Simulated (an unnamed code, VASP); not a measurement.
# PbO2 in VASP and in the unnamed code

```
CELL_PARAMETERS angstrom
-2.08805 2.08805 5.38157
2.08805 -2.08805 5.38157
2.08805 2.08805 -5.38157
ATOMIC_POSITIONS crystal
Pb 0.00000 0.00000 0.00000
Pb 0.75000 0.25000 0.50000
O 0.79909 0.79909 0.00000
O 0.20091 0.20091 0.00000
O 0.95091 0.45091 0.50000
O 0.54909 0.04909 0.50000
```

Alike in both runs: task relaxation of cell and atoms; functional LDA; k mesh 12 × 12 × 12; occupations gaussian, width 0.1 eV; no spin polarisation.

|  | VASP | unnamed code |
| --- | --- | --- |
| version | VASP 6.6.1 | unnamed code |
| potentials or method | VASP PAW LDA potentials, release 64 (Pb_d, O) | scalar-relativistic, plane waves, PAW |
| plane-wave cutoff (eV) | 600 | 420 |
| valence electrons in the cell | 52 | 52 |

The unnamed code gave:

| Item | Value |
| --- | --- |
| gap on the k mesh at the Fermi level, each at its own relaxed structure (eV) | none |
| relaxed volume (Å³/atom) | 15.66 |
| relaxed length of the cell vector where the two differ most in proportion (Å) | 6.134 |

Q: Estimate VASP's values.

A: gap on the k mesh at the Fermi level, each at its own relaxed structure (eV): none; relaxed volume (Å³/atom): 15.70; relaxed length of the cell vector where the two differ most in proportion (Å): 6.147.

LDA's correlation is that of Perdew and Zunger in VASP and of Perdew and Wang (1992) in the unnamed code. A gap of «none» marks a metal or a gap that the smearing closes.

Spin-orbit coupling is off throughout.

Time and hardware:

|  | VASP | unnamed code |
| --- | --- | --- |
| wall time | not given | 46 s |
| run on | 1 core | 2 threads |
| processor | virtual AMD Turin | virtual AMD Turin (Zen 5) |
| launch command | `mpirun -np 1 vasp_std > vasp.out` | `dft run input.yaml --threads 2 --pin off --max-ram 5120MiB --backend cpu --events-out ev --progress --plain --runs-dir out` |

Each run was timed once on a shared host, so it is rough. The unnamed code's time covers its whole relaxation, of 5 steps. The unnamed code was a development build. These times show the scale of the cost.
